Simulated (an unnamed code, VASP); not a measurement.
**Two plane-wave programs on Ni**

```
Ni
1.0
     0.00000    1.73157    1.73157
     1.73157    0.00000    1.73157
     1.73157    1.73157    0.00000
Ni
1
Direct
  0.00000 0.00000 0.00000
```

Alike in both runs: functional PBEsol; k mesh 20 × 20 × 20; occupations gaussian, width 0.1 eV; collinear spin.

The unnamed code relaxed the structure, and its values are those at the end. VASP's run is a single point on that final structure, the one shown.

```csv
,VASP,unnamed code
version,VASP 6.6.1,unnamed code
potentials or method,"VASP PAW PBE potentials, release 64 (Ni)","scalar-relativistic, plane waves, PAW"
plane-wave cutoff (eV),520,420
valence electrons in the cell,10,18
```

The unnamed code gave:

| Item | Value |
| --- | --- |
| gap on the k mesh at the Fermi level (eV) | none |
| pressure (GPa) | 0.0 |
| net moment per atom (μB) | 0.63 |
| size of the moment on the site where the two differ most (μB) | 0.67 |

Q: Which values does VASP return?

A: gap on the k mesh at the Fermi level (eV): none; pressure (GPa): -0.1; net moment per atom (μB): 0.62; size of the moment on the site where the two differ most (μB): 0.63.

VASP's potentials were made for PBE, not for PBEsol. Site moments also hang on the region over which each program counts them. A gap of «none» marks a metal or a gap that the smearing closes. VASP's potentials hold 10 valence electrons a cell and the unnamed code's 18, so a difference there can come from the potentials and not from the codes.

How long it took:

|  | unnamed code | VASP |
| --- | --- | --- |
| wall time | 9.5 s | not given |
| run on | 4 threads | 1 core |
| processor | Arm Neoverse V1 | Intel Xeon 6975P-C (Granite Rapids) |
| launch command | `dft run input.yaml --threads 4 --pin off --max-ram 12288MiB --backend cpu --events-out ev --progress --plain --runs-dir out` | `mpirun -np 1 vasp_std > vasp.out` |

Each time is that of a single run on a shared host, so it is rough. The unnamed code's time covers its whole relaxation, of 4 steps. The unnamed code was a development build.
